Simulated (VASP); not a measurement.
# TmB3Au in VASP: further runs, part 2 of 2

VASP 6.6.1.

## (3) Relaxation of cell and atoms, PBE

This run uses another cell than the first one, of 12.86 Å³/atom.

Contents of INCAR:

```
ALGO = Normal
EDIFF = 1E-7
EDIFFG = -0.08
ENCUT = 500
GGA = PE
GGA_COMPAT = F
IBRION = 2
ISIF = 3
ISMEAR = 0
LASPH = T
LCHARG = F
LMAXMIX = 6
LREAL = F
LWAVE = F
NELM = 200
NELMIN = 4
NSW = 36
PREC = Accurate
SIGMA = 0.2
```

Contents of KPOINTS:

```
k-points
0
Gamma
  3 3 4
```

Contents of POSCAR:

```
TmB3Au
1.0
    5.8529795000      0.0000000000      0.0000000000
    0.0000000000      5.8529795000      0.0000000000
    0.0000000000      0.0000000000      3.7543049100
Tm B Au
2 6 2
Direct
    0.5000000000      0.5000000000      0.5000000000
    0.0000000000      0.0000000000      0.5000000000
    0.6569910200      0.6569910200      0.0000000000
    0.3430089800      0.3430089800      0.0000000000
    0.3430089800      0.6569910200      0.0000000000
    0.6569910200      0.3430089800      0.0000000000
    0.0000000000      0.0000000000      0.0000000000
    0.5000000000      0.5000000000      0.0000000000
    0.0000000000      0.5000000000      0.0000000000
    0.5000000000      0.0000000000      0.0000000000
```

Potentials or basis: VASP PAW PBE potentials, release 64 (Tm_3, B, Au), 4f in core.

On the command line:

```
cat potpaw_PBE.64/Tm_3/POTCAR potpaw_PBE.64/B/POTCAR potpaw_PBE.64/Au/POTCAR > POTCAR
mpirun -np 1 vasp_std > vasp.out
```

OUTCAR:

```text
EDIFF = 1E-7
   EDIFFG = -0.08
   ENCUT = 500
   GGA = PE
   IBRION = 2
   ISIF = 3
   ISMEAR = 0
   LASPH = T
   LREAL = F
   NELM = 200
   NELMIN = 4
   NSW = 36
   PREC = Accurate

 ion  position               nearest neighbor table
   1  0.500  0.500  0.500-   8 1.88   8 1.88   5 2.28   6 2.28   3 2.28   3 2.28   4 2.28   5 2.28
                             6 2.28   4 2.28  10 3.48   9 3.48   9 3.48  10 3.48  10 3.48  10 3.48
   2  0.000  0.000  0.500-   7 1.88   7 1.88  10 3.48   9 3.48   9 3.48  10 3.48   9 3.48   9 3.48
                            10 3.48  10 3.48
   3  0.657  0.657  0.000-   8 1.30   6 1.84   5 1.84   9 2.21  10 2.21   1 2.28   1 2.28
   4  0.343  0.343  0.000-   8 1.30   6 1.84   5 1.84   9 2.21  10 2.21   1 2.28   1 2.28
   5  0.343  0.657  0.000-   8 1.30   4 1.84   3 1.84   9 2.21  10 2.21   1 2.28   1 2.28
   6  0.657  0.343  0.000-   8 1.30   4 1.84   3 1.84   9 2.21  10 2.21   1 2.28   1 2.28
   7  0.000  0.000  0.000-   2 1.88   2 1.88
   8  0.500  0.500  0.000-   3 1.30   4 1.30   5 1.30   6 1.30   1 1.88   1 1.88
   9  0.000  0.500  0.000-   3 2.21   4 2.21   5 2.21   6 2.21   1 3.48   2 3.48   1 3.48   2 3.48
                             2 3.48   2 3.48   1 3.48   1 3.48
  10  0.500  0.000  0.000-   3 2.21   4 2.21   5 2.21   6 2.21   1 3.48   2 3.48   1 3.48   2 3.48
                             1 3.48   1 3.48   2 3.48   2 3.48

  LATTYP: Found a simple tetragonal cell.
 ALAT       =     5.8529795000
 C/A-ratio  =     0.6414348299

  Lattice vectors:

 A1 = (   5.8529795000,   0.0000000000,   0.0000000000)
 A2 = (   0.0000000000,   5.8529795000,   0.0000000000)
 A3 = (   0.0000000000,   0.0000000000,   3.7543049100)

Analysis of symmetry for initial positions (statically):
=====================================================================
 Subroutine PRICEL returns:
 Original cell was already a primitive cell.

 Routine SETGRP: Setting up the symmetry group for a
 simple tetragonal supercell.

 Subroutine GETGRP returns: Found 16 space group operations
 (whereof 16 operations were pure point group operations)
 out of a pool of 16 trial point group operations.

The static configuration has the point symmetry D_4h.

Analysis of symmetry for dynamics (positions and initial velocities):
=====================================================================
 Subroutine PRICEL returns:
 Original cell was already a primitive cell.

 Routine SETGRP: Setting up the symmetry group for a
 simple tetragonal supercell.

 Subroutine GETGRP returns: Found 16 space group operations
 (whereof 16 operations were pure point group operations)
 out of a pool of 16 trial point group operations.

The dynamic configuration has the point symmetry D_4h.

 Subroutine INISYM returns: Found 16 space group operations
 (whereof 16 operations are pure point group operations),
 and found     1 'primitive' translations

----------------------------------------------------------------------------------------

                                     Primitive cell

  volume of cell :     128.6126

  direct lattice vectors                    reciprocal lattice vectors
     5.852979500  0.000000000  0.000000000     0.170853153  0.000000000  0.000000000
     0.000000000  5.852979500  0.000000000     0.000000000  0.170853153  0.000000000
     0.000000000  0.000000000  3.754304910     0.000000000  0.000000000  0.266360891

  length of vectors
     5.852979500  5.852979500  3.754304910     0.170853153  0.170853153  0.266360891

  position of ions in fractional coordinates (direct lattice)
     0.500000000  0.500000000  0.500000000
     0.000000000  0.000000000  0.500000000
     0.656991020  0.656991020  0.000000000
     0.343008980  0.343008980  0.000000000
     0.343008980  0.656991020  0.000000000
     0.656991020  0.343008980  0.000000000
     0.000000000  0.000000000  0.000000000
     0.500000000  0.500000000  0.000000000
     0.000000000  0.500000000  0.000000000
     0.500000000  0.000000000  0.000000000

[... 67 lines left out ...]
   NELM   =    200;   NELMIN=  4; NELMDL= -5     # of ELM steps
   EDIFF  = 0.1E-06   stopping-criterion for ELM
   LREAL  =      F    real-space projection
   EDIFFG = -.8E-01   stopping-criterion for IOM
   NSW    =     36    number of steps for IOM
   IBRION =      2    ionic relax: 0-MD 1-quasi-New 2-CG
   NFREE  =      1    steps in history (QN), initial steepest desc. (CG)
   ISIF   =      3    stress and relaxation
   ISYM   =      2    0-nonsym 1-usesym 2-fastsym
   POTIM  = 0.5000    time-step for ionic-motion
   TEBEG  =    0.0;   TEEND  =   0.0 temperature during run
   PSTRESS=    0.0 pullay stress
   NELECT =      58.0000    total number of electrons
   NUPDOWN=      -1.0000    fix difference up-down
   EMIN   =  10.00;   EMAX   =-10.00  energy-range for DOS
   EFERMI =   0.00;   METHOD = LEGACY
   ISMEAR =     0;   SIGMA  =   0.20  broadening in eV -4-tet -1-fermi 0-gaus
   EFERMI_NEDOS =   21; number of points for ismear=-14 and -15
   IALGO  =     38    algorithm
   IMIX   =      4    mixing-type and parameters
     AMIX     =   0.40;   BMIX     =  1.00
     AMIX_MAG =   1.60;   BMIX_MAG =  1.00
  volume/ion in A,a.u.               =      12.86        86.79
  Fermi-wavevector in a.u.,A,eV,Ry     =   1.255422  2.372403 21.443921  1.576084
  Thomas-Fermi vector in A             =   2.389179
   LORBIT       =      0    0 simple, 1 ext, 2 COOP (PROOUT), +10 PAW based schemes
   GGA     = PE    functional components
   LHFCALC =     F    Hartree Fock is set to
   AEXX    =    0.0000 exact exchange contribution
   IVDW    =     0    specifies the selected vdW correction
   LEPSILON=     F    determine dielectric tensor
   LRPA    =     F    only Hartree local field effects (RPA)
 conjugate gradient relaxation of ions
 non-spin polarized calculation
 Gauss-broadening in eV      SIGMA  =   0.20
  energy-cutoff  :      500.00
  volume of cell :      128.61
 maximum number of plane-waves:      3321
 NGX is ok and might be reduce to    48

--------------------------------------- Ionic step        1  -------------------------------------------

 number of electron      57.9999999 magnetization

 Free energy of the ion-electron system (eV)
  ---------------------------------------------------
  ext. energy  EPLUGINS =         0.00000000
  ---------------------------------------------------
  free energy    TOTEN  =       -32.93139888 eV

  energy without entropy =      -32.80110103  energy(sigma->0) =      -32.86624996

------------------------ aborting loop because EDIFF is reached ----------------------------------------

  FORCE on cell =-STRESS in cart. coord.  units (eV):
  Direction    XX          YY          ZZ          XY          YZ          ZX
  --------------------------------------------------------------------------------------
  -------------------------------------------------------------------------------------
  Total       32.4040075     32.4040075     84.7121557      0.0000000      0.0000000      0.0000000
  in kB      403.6693350    403.6693350   1055.2922982      0.0000000      0.0000000      0.0000000
  external PRESSURE =     620.8769894 kB  Pullay stress =       0.0000000 kB
[... 113 lines left out ...]
  FREE ENERGIE OF THE ION-ELECTRON SYSTEM (eV)
  ---------------------------------------------------
  free  energy   TOTEN  =       -46.2987519429 eV

  energy  without entropy=      -46.1699129074  energy(sigma->0) =      -46.23433243

 E-fermi :   3.5836     XC(G=0):  -9.9166

 val. band max:        3.5591922107   @ k =   0.0000   0.0000   0.0000
 cond. band min:       3.6485486897   @ k =   0.3333   0.0000   0.2500
 fundamental gap:      0.0893564790
 Fermi energy:         3.5835709848

 k-point     1 :       0.0000    0.0000    0.0000
  band No.  band energies     occupation
      1     -22.4473      2.00000
      2     -22.4473      2.00000
      3     -22.3201      2.00000
      4     -21.6292      2.00000
      5     -21.6215      2.00000
      6     -21.6215      2.00000
[... 331 lines left out ...]
     34       5.6856      0.00000
     35       5.7858      0.00000

[... ionic steps 4 to 7 ...]

--------------------------------------- Ionic step        8  -------------------------------------------

 number of electron      57.9999993 magnetization

------------------------ aborting loop because EDIFF is reached ----------------------------------------
[... 83 lines left out ...]
--------------------------------------- Ionic step       10  -------------------------------------------

 number of electron      57.9999994 magnetization

 Free energy of the ion-electron system (eV)
  ---------------------------------------------------
  ext. energy  EPLUGINS =         0.00000000
  ---------------------------------------------------
  free energy    TOTEN  =       -47.42958849 eV

  energy without entropy =      -47.31919870  energy(sigma->0) =      -47.37439359

 E-fermi :   4.2705     XC(G=0): -10.1909

 val. band max:        4.2332389825   @ k =   0.0000   0.0000   0.0000
 cond. band min:       4.3616951379   @ k =   0.3333   0.0000   0.5000
 fundamental gap:      0.1284561553
 Fermi energy:         4.2705281963

 k-point     1 :       0.0000    0.0000    0.0000
  band No.  band energies     occupation
      1     -21.7465      2.00000
      2     -21.7465      2.00000
      3     -21.5286      2.00000
      4     -21.2751      2.00000
      5     -21.2751      2.00000
      6     -21.1889      2.00000
[... 368 lines left out ...]
  FREE ENERGIE OF THE ION-ELECTRON SYSTEM (eV)
  ---------------------------------------------------
  free  energy   TOTEN  =       -47.4295884906 eV

  energy  without entropy=      -47.3191986959  energy(sigma->0) =      -47.37439359

 reached required accuracy - stopping structural energy minimisation
```

Run time: 5.1 min. Hardware: 1 thread of Intel Xeon Platinum 8559C (Emerald Rapids), shared host; peak memory 0.27 GiB.

Results:

```
Free energy                           : -47.4296 eV
Relaxed volume                        : 16.51 Å³/atom
Relaxed cell                          : a = 5.950 Å, b = 5.950 Å, c = 4.664 Å, α = 90.00°, β = 90.00°, γ = 90.00°
Space group after relaxing (to 0.1 Å) : P4/mmm (No. 123)
Energy gained by relaxing             : 1449.8 meV/atom
Ionic steps                           : 10
Pressure after relaxing               : 0.0 GPa
Largest force after relaxing          : 0.071 eV/Å
Band gap on the k mesh                : zero (bands 29 and 30 overlap by 1.08 eV)
```

Forces on the atoms (eV/Å):
```
Tm   0.000  0.000  0.000
Tm   0.000  0.000  0.000
B    0.050  0.050  0.000
B   -0.050 -0.050  0.000
B   -0.050  0.050  0.000
B    0.050 -0.050  0.000
B    0.000  0.000  0.000
B    0.000  0.000  0.000
Au   0.000  0.000  0.000
Au   0.000  0.000  0.000
```

Step by step:
```
step  energy change (eV)  largest force (eV/Å)  pressure (GPa)  volume (Å³)
   1              0.0000               12.5393           62.09       128.61
   2             -7.3942                0.9485          -17.62       242.24
   3            -13.3674                0.3485           -5.87       177.14
   4            -13.3780                0.2928           -5.35       176.07
   5            -14.4120                0.0956           -0.28       166.85
   6            -14.4740                0.0044           -1.82       168.70
   7            -14.4734                0.0030           -1.94       168.86
   8            -14.4963                0.1174            0.28       164.75
   9            -14.4968                0.1026            0.00       165.24
  10            -14.4982                0.0707           -0.01       165.11
```

Final structure:
```yaml
crystal:
  lattice:
    - [5.94979, 0.00000, 0.00000]
    - [0.00000, 5.94979, 0.00000]
    - [0.00000, 0.00000, 4.66417]
  atoms:
    - { symbol: Tm, position: [0.50000, 0.50000, 0.50000] }
    - { symbol: Tm, position: [0.00000, 0.00000, 0.50000] }
    - { symbol: B, position: [0.69761, 0.69761, 0.00000] }
    - { symbol: B, position: [0.30239, 0.30239, 0.00000] }
    - { symbol: B, position: [0.30239, 0.69761, 0.00000] }
    - { symbol: B, position: [0.69761, 0.30239, 0.00000] }
    - { symbol: B, position: [0.00000, 0.00000, 0.00000] }
    - { symbol: B, position: [0.50000, 0.50000, 0.00000] }
    - { symbol: Au, position: [0.00000, 0.50000, 0.00000] }
    - { symbol: Au, position: [0.50000, 0.00000, 0.00000] }
```

Caveat: the k points lie up to 0.35 Å⁻¹ apart in the final cell, too coarse for converged energies and pressures of a metal; the volume moved by over 15 % at a fixed basis, so the end points are rough; spin-orbit coupling is left out, which moves the levels of the heavy elements; the 4f electrons are frozen in the core, so they carry no moment and show no levels; the relaxation stopped at a loose force limit of 0.08 eV/Å, so its end isn't a converged minimum. Spin polarisation is off, so any magnetic state and its effect on volume and gap are missing.

The gap in the log of VASP goes by the Fermi energy; the results here count the filled bands.